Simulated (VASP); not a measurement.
NaInSe:

```
Na In Se
1.0
     4.37060    0.00000    0.00000
    -2.18530    3.78505    0.00000
     0.00000    0.00000    4.51798
Na In Se
1 1 1
Direct
  0.00000 0.00000 0.00000
  0.66667 0.33333 0.50000
  0.33333 0.66667 0.50000
```

The cell was generated, and may not be a known phase.

```yaml
Program: VASP 6.6.1
Task: relaxation of cell and atoms
Functional: PBE
Potentials_or_basis: VASP PAW PBE potentials, release 64 (Na_pv, In_d, Se)
Cutoff: 500 eV
k_mesh: 6 × 6 × 4
Occupations: gaussian, width 0.1 eV
Spin: no spin polarisation
```

At the start: pressure 11.7 GPa; volume 24.91 Å³/atom.

**Question.** Where does the relaxation end?

**Answer.** Over 10 steps the energy falls by 356.8 meV/atom and the volume is 28.61 Å³/atom (+14.8 %); space group P-6m2 (No. 187, to 0.1 Å) before and after.

The path:
```tsv
step	energy change (eV)	largest force (eV/Å)	pressure (GPa)	volume (Å³)
1	0.0000	0.0000	11.68	74.74
2	-0.9874	0.0000	-0.66	95.65
3	-0.9875	0.0000	-0.76	95.99
4	-1.0139	0.0000	-0.74	94.21
5	-1.0569	0.0000	-0.61	90.16
6	-1.0289	0.0000	0.10	81.88
7	-1.0685	0.0000	-0.43	87.40
8	-1.0687	0.0000	-0.41	87.04
9	-1.0699	0.0000	0.25	85.17
10	-1.0705	0.0000	0.00	85.84
```

Final structure:
```
Na In Se
1.0
     4.96863    0.00000    0.00000
    -2.48432    4.30296    0.00000
     0.00000    0.00000    4.01483
Na In Se
1 1 1
Direct
  0.00000 0.00000 0.00000
  0.66667 0.33333 0.50000
  0.33333 0.66667 0.50000
```

Run time: the PBE cell relaxation behind this (3 atoms in its input) took 2.2 min of wall time on one MPI rank of Intel Xeon 8481C. Launch command: `mpirun -np 1 vasp_std > vasp.out`. The host was shared with other jobs, which can slow a run.
